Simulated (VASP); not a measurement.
Crystal: Sn.

```
Sn
1.0
    -1.90312    1.90312    1.90312
     1.90312   -1.90312    1.90312
     1.90312    1.90312   -1.90312
Sn
1
Direct
  0.00000 0.00000 0.00000
```

Base run:

* Program: VASP 6.6.1
* Functional: PBEsol
* Potentials or basis: VASP PAW PBE potentials, release 64 (Sn_d)
* Cutoff: 500 eV
* k mesh: 15 × 15 × 15
* Occupations: fermi-dirac, width 0.03 eV
* Spin: no spin polarisation

Its results: band gap on the k mesh zero (band 7 reaches 15.57 eV, above the bottom of band 8 at 5.34 eV); pressure -2.7 GPa.

Question: The run is repeated on the same cell with these changes: functional from PBEsol to r2SCAN; cutoff from 500 eV to 550 eV. What comes out?

Answer: Band gap on the k mesh zero (band 7 reaches 16.15 eV, above the bottom of band 8 at 5.29 eV); pressure -1.3 GPa.

Caveats: the PAW data sets were made with another functional, which shifts forces and pressure a little; spin-orbit coupling is left out, which moves the levels of the heavy elements.

Wall-clock times: PBEsol single point, 21 s; r2SCAN single point, 5.1 min. They ran on one MPI rank of Intel Xeon 8259CL. Launch command: `mpirun -np 1 vasp_std > vasp.out`. Each time covers all that its run computed. The hosts were shared, so the times are rough.
